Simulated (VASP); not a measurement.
Set up this calculation in VASP 6.6.1, as the native input.

```
Task                   : single point
Functional             : PBEsol
Potentials or basis    : VASP PAW PBE potentials, release 64 (Al, In_d, N)
Cutoff                 : 520 eV
k mesh                 : 6 × 6 × 1
Occupations            : fermi-dirac, width 0.05 eV
Spin                   : no spin polarisation
Dipole correction      : no
Further INCAR settings : ALGO = Normal; EDIFF = 1e-06; NBANDS = 56
```

The structure of AlIn2N3 (an interface model) lies in POSCAR:

```
AlIn2N3
1.0
    3.5369287890      0.0000002887      0.0000000000
   -1.7684646445      3.0630700384      0.0000000000
    0.0000000000      0.0000000000     15.9973056126
Al In N
2 4 6
Direct
    0.6666670000      0.3333330000      0.1343880000
    0.3333330000      0.6666670000      0.2768040000
    0.6666670000      0.3333330000      0.4354040000
    0.6666670000      0.3333330000      0.7915410000
    0.3333330000      0.6666670000      0.6135630000
    0.3333330000      0.6666670000      0.9697220000
    0.3333330000      0.6666670000      0.1076220000
    0.3333330000      0.6666670000      0.3946430000
    0.3333330000      0.6666670000      0.7499840000
    0.6666670000      0.3333330000      0.2508620000
    0.6666670000      0.3333330000      0.5719410000
    0.6666670000      0.3333330000      0.9280020000
```

One way to write it, as run:

INCAR

```
ALGO = Normal
EDIFF = 1E-6
ENCUT = 520
GGA = PS
GGA_COMPAT = False
ISIF = 2
ISMEAR = -1
LASPH = True
LCHARG = True
LELF = True
LREAL = False
LVHAR = True
LWAVE = False
NBANDS = 56
NELM = 120
PREC = Accurate
SIGMA = 0.05
```

KPOINTS

```
k-points
0
Gamma
  6 6 1
```

Potentials or basis: VASP PAW PBE potentials, release 64 (Al, In_d, N).

Run with:

```sh
$ cat potpaw_PBE.64/Al/POTCAR potpaw_PBE.64/In_d/POTCAR potpaw_PBE.64/N/POTCAR > POTCAR
$ mpirun -np 1 vasp_std > vasp.out
```

Results of the run:

```json
{
  "Pressure": "-6.4 GPa",
  "Largest force": "0.021 eV/Å",
  "Band gap on the k mesh": "0.30 eV, direct"
}
```

Caveat: the PAW data sets were made with another functional, which shifts forces and pressure a little; spin-orbit coupling is left out, which moves the levels of the heavy elements.

It took 48 s on 1 thread of Intel(R) Xeon(R) 6975P-C (Granite Rapids) (shared host), peak memory 0.31 GiB.
